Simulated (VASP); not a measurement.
# CrN (P6_3/mmc) in VASP: single point with LDA+U

Aim: the single point of CrN with LDA+U.

Program: VASP 6.6.1. These are calculated values, not measurements. Logs are shortened: lines on timing, memory, paths and dates and some standing lists are left out, and cuts for length are marked.

### Step 1. The cell of the first run

The structure is hexagonal, space group P6_3/mmc (No. 194). The conventional cell has a = 3.247 Å, b = 3.247 Å, c = 4.525 Å, α = 90.00°, β = 90.00°, γ = 120.00°. Within 2.9 Å of Cr (site symmetry -3m) lie 6 N at 2.19 Å and 2 Cr at 2.26 Å. Within 3.0 Å of N (site symmetry -6m2) lie 6 Cr at 2.19 Å and 6 N at 2.94 Å.

### Step 2. Single point, LDA+U

INCAR

```
ALGO     = Normal         # electronic algorithm
EDIFF    = 1E-6           # SCF threshold, eV
ENCUT    = 600            # plane-wave cutoff, eV
GGA_COMPAT= False        
ISIF     = 2              # what is computed and relaxed
ISMEAR   = 0              # smearing method
LASPH    = True           # aspherical terms in the spheres
LCHARG   = True           # write CHGCAR
LDAU     = True           # DFT+U
LDAUJ    = 0 0          
LDAUL    = 2 -1           # shell
LDAUPRINT= 1            
LDAUTYPE = 2            
LDAUU    = 5 0            # U, eV
LELF     = True           # ELF
LMAXMIX  = 4              # l up to which the mixer works
LREAL    = False          # projectors in reciprocal space
LVHAR    = True         
LWAVE    = False          # write WAVECAR
NBANDS   = 44             # bands
NELM     = 200            # most SCF steps
PREC     = Accurate       # precision mode
SIGMA    = 0.05           # smearing width, eV
```

KPOINTS

```
k-points
0
Gamma
  7 7 4
```

POSCAR

```
CrN
1.0
    3.2467063400      0.0000000000      0.0000000000
   -3.2467063400      5.6234603400      0.0000000000
    0.0000000000      0.0000000000      4.5251137800
Cr N
4 4
Direct
    0.0000000000      0.0000000000      0.0000000000
    0.0000000000      0.0000000000      0.5000000000
    0.0000000000      0.5000000000      0.0000000000
    0.0000000000      0.5000000000      0.5000000000
    0.3333333333      0.3333333333      0.2500000000
    0.6666666667      0.1666666667      0.7500000000
    0.3333333333      0.8333333333      0.2500000000
    0.6666666667      0.6666666667      0.7500000000
```

Potentials or basis: VASP PAW LDA potentials, release 64 (Cr_pv, N).

On the command line:

```
$ cat potpaw_LDA.64/Cr_pv/POTCAR potpaw_LDA.64/N/POTCAR > POTCAR
$ mpirun -np 1 vasp_std > vasp.out
```

OUTCAR:

```text
EDIFF = 1E-6
   ENCUT = 600
   ISIF = 2
   ISMEAR = 0
   LASPH = True
   LREAL = False
   NELM = 200
   PREC = Accurate

 ion  position               nearest neighbor table
   1  0.000  0.000  0.000-   6 2.19   6 2.19   7 2.19   7 2.19   8 2.19   5 2.19   2 2.26   2 2.26

   2  0.000  0.000  0.500-   6 2.19   6 2.19   7 2.19   7 2.19   8 2.19   5 2.19   1 2.26   1 2.26

   3  0.000  0.500  0.000-   8 2.19   5 2.19   8 2.19   5 2.19   6 2.19   7 2.19   4 2.26   4 2.26

   4  0.000  0.500  0.500-   8 2.19   5 2.19   8 2.19   5 2.19   6 2.19   7 2.19   3 2.26   3 2.26

   5  0.333  0.333  0.250-   3 2.19   4 2.19   3 2.19   4 2.19   1 2.19   2 2.19
   6  0.667  0.167  0.750-   1 2.19   2 2.19   1 2.19   2 2.19   3 2.19   4 2.19
   7  0.333  0.833  0.250-   1 2.19   2 2.19   1 2.19   2 2.19   3 2.19   4 2.19
   8  0.667  0.667  0.750-   3 2.19   4 2.19   3 2.19   4 2.19   1 2.19   2 2.19

  LATTYP: Found a simple orthorhombic cell.
 ALAT       =     3.2467063400
 B/A-ratio  =     1.3937551802
 C/A-ratio  =     1.7320508081

  Lattice vectors:

 A1 = (  -3.2467063400,   0.0000000000,   0.0000000000)
 A2 = (   0.0000000000,   0.0000000000,   4.5251137800)
 A3 = (   0.0000000000,   5.6234603400,   0.0000000000)

Analysis of symmetry for initial positions (statically):
=====================================================================
 Subroutine PRICEL returns following result:

  LATTYP: Found a hexagonal cell.
 ALAT       =     3.2467063400
 C/A-ratio  =     1.3937551802

  Lattice vectors:

 A1 = (   3.2467063400,   0.0000000000,   0.0000000000)
 A2 = (  -1.6233531700,   2.8117301700,   0.0000000000)
 A3 = (   0.0000000000,   0.0000000000,   4.5251137800)

   2 primitive cells build up your supercell.

 Routine SETGRP: Setting up the symmetry group for a
 simple orthorhombic supercell.

 Subroutine GETGRP returns: Found  8 space group operations
 (whereof  4 operations were pure point group operations)
 out of a pool of  8 trial point group operations.

The static configuration has the point symmetry C_2h.
 The point group associated with its full space group is D_2h.

Analysis of symmetry for dynamics (positions and initial velocities):
=====================================================================
 Subroutine PRICEL returns following result:

  LATTYP: Found a hexagonal cell.
 ALAT       =     3.2467063400
 C/A-ratio  =     1.3937551802

  Lattice vectors:

 A1 = (   3.2467063400,   0.0000000000,   0.0000000000)
 A2 = (  -1.6233531700,   2.8117301700,   0.0000000000)
 A3 = (   0.0000000000,   0.0000000000,   4.5251137800)

   2 primitive cells build up your supercell.

 Routine SETGRP: Setting up the symmetry group for a
 simple orthorhombic supercell.

 Subroutine GETGRP returns: Found  8 space group operations
 (whereof  4 operations were pure point group operations)
 out of a pool of  8 trial point group operations.

The dynamic configuration has the point symmetry C_2h.
 The point group associated with its full space group is D_2h.

 Subroutine INISYM returns: Found  8 space group operations
 (whereof  4 operations are pure point group operations),
 and found     2 'primitive' translations

----------------------------------------------------------------------------------------

                                     Primitive cell

  volume of cell :      41.3091

  direct lattice vectors                    reciprocal lattice vectors
     3.246706340  0.000000000  0.000000000     0.308004450  0.177826452  0.000000000
[... 42 lines left out ...]

 Found     48 irreducible k-points:

 Following reciprocal coordinates:
            Coordinates               Weight
  0.000000  0.000000  0.000000      1.000000
  0.142857 -0.000000  0.000000      4.000000
  0.285714 -0.000000  0.000000      4.000000
  0.428571  0.000000  0.000000      4.000000
  0.000000  0.142857  0.000000      2.000000
  0.142857  0.142857  0.000000      4.000000
[... 16 lines left out ...]
  0.285714  0.142857  0.250000      8.000000
 -0.428571  0.142857  0.250000      8.000000
 [... further k-points ...]
   k-points           NKPTS =     48   k-points in BZ     NKDIM =     48   number of bands    NBANDS=     44
   number of dos      NEDOS =    301   number of ions     NIONS =      8
   total plane-waves  NPLWV =  54432
   dimension x,y,z NGX =    28 NGY =   54 NGZ =   36
   dimension x,y,z NGXF=    56 NGYF=  108 NGZF=   72
   ions per type =               4   4
   NGX,Y,Z   is equivalent  to a cutoff of  14.34, 13.83, 13.23 a.u.
   NGXF,Y,Z  is equivalent  to a cutoff of  28.67, 27.65, 26.45 a.u.
 SYSTEM =  unknown system
   PREC   = accura    normal or accurate (medium, high low for compatibility)
   ISTART =      0    job   : 0-new  1-cont  2-samecut
   ICHARG =      2    charge: 1-file 2-atom 10-const
   ISPIN  =      1    spin polarized calculation?
   LNONCOLLINEAR =      F non collinear calculations
   LSORBIT =      F    spin-orbit coupling
   LASPH  =      T    aspherical Exc in radial PAW
   ENCUT  =  600.0 eV  44.10 Ry    6.64 a.u.   6.48 12.97  9.04*2*pi/ulx,y,z
   NELM   =    200;   NELMIN=  2; NELMDL= -5     # of ELM steps
   EDIFF  = 0.1E-05   stopping-criterion for ELM
   LREAL  =      F    real-space projection
[... 7 lines left out ...]
   TEBEG  =    0.0;   TEEND  =   0.0 temperature during run
   PSTRESS=    0.0 pullay stress
   NELECT =      68.0000    total number of electrons
   NUPDOWN=      -1.0000    fix difference up-down
   EMIN   =  10.00;   EMAX   =-10.00  energy-range for DOS
   EFERMI =   0.00;   METHOD = LEGACY
   ISMEAR =     0;   SIGMA  =   0.05  broadening in eV -4-tet -1-fermi 0-gaus
   EFERMI_NEDOS =   21; number of points for ismear=-14 and -15
   IALGO  =     38    algorithm
   IMIX   =      4    mixing-type and parameters
     AMIX     =   0.40;   BMIX     =  1.00
     AMIX_MAG =   1.60;   BMIX_MAG =  1.00
  volume/ion in A,a.u.               =      10.33        69.69
  Fermi-wavevector in a.u.,A,eV,Ry     =   1.534213  2.899243 32.025537  2.353811
  Thomas-Fermi vector in A             =   2.641173
   LORBIT       =      0    0 simple, 1 ext, 2 COOP (PROOUT), +10 PAW based schemes
 LDA+U is selected, type is set to LDAUTYPE =  2
   angular momentum for each species LDAUL =     2   -1
   U (eV)           for each species LDAUU =   5.0  0.0
   J (eV)           for each species LDAUJ =   0.0  0.0
   GGA     = CA    functional components
   LHFCALC =     F    Hartree Fock is set to
   AEXX    =    0.0000 exact exchange contribution
   IVDW    =     0    specifies the selected vdW correction
   LEPSILON=     F    determine dielectric tensor
   LRPA    =     F    only Hartree local field effects (RPA)
 non-spin polarized calculation
 Gauss-broadening in eV      SIGMA  =   0.05
  energy-cutoff  :      600.00
  volume of cell :       82.62
 maximum number of plane-waves:      2796
 NGX is ok and might be reduce to    28

atom =   1  type =  1  l = 2

 onsite density matrix

spin component  1
[... 116 lines left out ...]
  o =  0.2668  v = -0.6665 -0.0000 -0.0000 -0.7455 -0.0000  0.0000  0.0000  0.0000  0.0000  0.0000      0.0000  0.0000  0.0000  0.0000  0.0000  0.0000  0.0000  0.0000  0.0000  0.0000
  o =  0.2668  v =  0.0000  0.0000  0.0000  0.0000  0.0000 -0.6665 -0.0000 -0.0000 -0.7455 -0.0000      0.0000  0.0000  0.0000  0.0000  0.0000  0.0000  0.0000  0.0000  0.0000  0.0000
  o =  0.2683  v = -0.0000  0.7515  0.0043 -0.0000  0.6597  0.0000  0.0000  0.0000  0.0000  0.0000      0.0000  0.0000  0.0000  0.0000  0.0000  0.0000  0.0000  0.0000  0.0000  0.0000
  o =  0.2683  v =  0.0000  0.0000  0.0000  0.0000  0.0000 -0.0000  0.7515  0.0043 -0.0000  0.6597      0.0000  0.0000  0.0000  0.0000  0.0000  0.0000  0.0000  0.0000  0.0000  0.0000
  o =  0.4755  v =  0.0000  0.0000  0.0000  0.0000  0.0000  0.7455 -0.0000 -0.0000 -0.6665  0.0000      0.0000  0.0000  0.0000  0.0000  0.0000  0.0000  0.0000  0.0000  0.0000  0.0000
  o =  0.4755  v =  0.7455 -0.0000 -0.0000 -0.6665  0.0000  0.0000  0.0000  0.0000  0.0000  0.0000      0.0000  0.0000  0.0000  0.0000  0.0000  0.0000  0.0000  0.0000  0.0000  0.0000
  o =  0.4879  v = -0.0000 -0.6597 -0.0041  0.0000  0.7515  0.0000  0.0000  0.0000  0.0000  0.0000      0.0000  0.0000  0.0000  0.0000  0.0000  0.0000  0.0000  0.0000  0.0000  0.0000
  o =  0.4879  v =  0.0000  0.0000  0.0000  0.0000  0.0000 -0.0000 -0.6597 -0.0041  0.0000  0.7515      0.0000  0.0000  0.0000  0.0000  0.0000  0.0000  0.0000  0.0000  0.0000  0.0000
  o =  0.5706  v =  0.0000  0.0000  0.0000  0.0000  0.0000  0.0000 -0.0060  1.0000  0.0000  0.0002      0.0000  0.0000  0.0000  0.0000  0.0000  0.0000  0.0000  0.0000  0.0000  0.0000
  o =  0.5706  v =  0.0000 -0.0060  1.0000  0.0000  0.0002  0.0000  0.0000  0.0000  0.0000  0.0000      0.0000  0.0000  0.0000  0.0000  0.0000  0.0000  0.0000  0.0000  0.0000  0.0000

 number of electron      67.9999998 magnetization

 Free energy of the ion-electron system (eV)
  ---------------------------------------------------
  ext. energy  EPLUGINS =         0.00000000
  ---------------------------------------------------
  free energy    TOTEN  =       -54.59035397 eV

  energy without entropy =      -54.58055556  energy(sigma->0) =      -54.58545477

 E-fermi :   7.5999     XC(G=0): -12.8731

 val. band max:        7.5904610610   @ k =   0.0000   0.2857   0.0000
 cond. band min:       7.6075281230   @ k =  -0.4286   0.4286   0.0000
 fundamental gap:      0.0170670620
 Fermi energy:         7.5999456406

 k-point     1 :       0.0000    0.0000    0.0000
  band No.  band energies     occupation
      1     -36.4273      2.00000
      2     -36.4116      2.00000
      3     -35.8999      2.00000
      4     -35.8495      2.00000
      5     -35.8318      2.00000
      6     -35.8257      2.00000
[... 1117 lines left out ...]
     43      10.1200      0.00000
     44      10.4167      0.00000

 [... further k-points ...]
[... 5 lines left out ...]
  --------------------------------------------------------------------------------------
  -------------------------------------------------------------------------------------
  Total      -26.0044278    -26.0513495    -14.2092072      0.0000000      0.0000000      0.0000000
  in kB     -504.2916019   -505.2015306   -275.5524528      0.0000000      0.0000000      0.0000000
  external PRESSURE =    -428.3485284 kB  Pullay stress =       0.0000000 kB

 VOLUME and BASIS-vectors are now :
 -----------------------------------------------------------------------------
  energy-cutoff  :      600.00
  volume of cell :       82.62
      direct lattice vectors                 reciprocal lattice vectors
     3.246706340  0.000000000  0.000000000     0.308004450  0.177826452  0.000000000
    -3.246706340  5.623460340  0.000000000     0.000000000  0.177826452  0.000000000
     0.000000000  0.000000000  4.525113780     0.000000000  0.000000000  0.220988918

 POSITION                                       TOTAL-FORCE (eV/Angst)
 -----------------------------------------------------------------------------------
      0.00000      0.00000      0.00000         0.000000     -0.000000      0.000000
      0.00000      0.00000      2.26256        -0.000000     -0.000000      0.000000
     -1.62335      2.81173      0.00000         0.000000     -0.000000      0.000000
     -1.62335      2.81173      2.26256        -0.000000     -0.000000      0.000000
      0.00000      1.87449      1.13128         0.000000     -0.013945     -0.000000
      1.62335      0.93724      3.39384        -0.000000      0.013945      0.000000
     -1.62335      4.68622      1.13128         0.000000     -0.013945     -0.000000
      0.00000      3.74897      3.39384        -0.000000      0.013945      0.000000
 -----------------------------------------------------------------------------------
    total drift:                               -0.000000      0.000000      0.000000

  FREE ENERGIE OF THE ION-ELECTRON SYSTEM (eV)
  ---------------------------------------------------
  free  energy   TOTEN  =       -54.5903539704 eV

  energy  without entropy=      -54.5805555628  energy(sigma->0) =      -54.58545477
```

Wall time 11 min (1 thread of Oxide Virtual Turin-like, shared host); peak memory 0.26 GiB.

What came out:

| Item | Value |
| --- | --- |
| Free energy | -54.5904 eV |
| Pressure | -42.8 GPa |
| Largest force | 0.014 eV/Å |
| Band gap on the k mesh | zero (bands 34 and 35 overlap by 0.46 eV) |

Forces on the atoms (eV/Å):
```
Cr   0.000  0.000  0.000
Cr   0.000  0.000  0.000
Cr   0.000  0.000  0.000
Cr   0.000  0.000  0.000
N    0.000 -0.014  0.000
N    0.000  0.014  0.000
N    0.000 -0.014  0.000
N    0.000  0.014  0.000
```

Eigenvalues of the final occupation matrices:
| site | spin | trace | eigenvalues |
| --- | --- | --- | --- |
| site 1 d | 1 | 2.07 | 0.27 0.27 0.48 0.49 0.57 |
| site 1 d | 2 | 2.07 | 0.27 0.27 0.48 0.49 0.57 |
| site 2 d | 1 | 2.07 | 0.27 0.27 0.48 0.49 0.57 |
| site 2 d | 2 | 2.07 | 0.27 0.27 0.48 0.49 0.57 |
| site 3 d | 1 | 2.07 | 0.27 0.27 0.48 0.49 0.57 |
| site 3 d | 2 | 2.07 | 0.27 0.27 0.48 0.49 0.57 |
| site 4 d | 1 | 2.07 | 0.27 0.27 0.48 0.49 0.57 |
| site 4 d | 2 | 2.07 | 0.27 0.27 0.48 0.49 0.57 |

Caveat: the stress differs along the axes, from -51 to -28 GPa; the run has no spin polarisation; U without spin polarisation on a metal has little footing. Spin polarisation is off, so any magnetic state and its effect on volume and gap are missing.
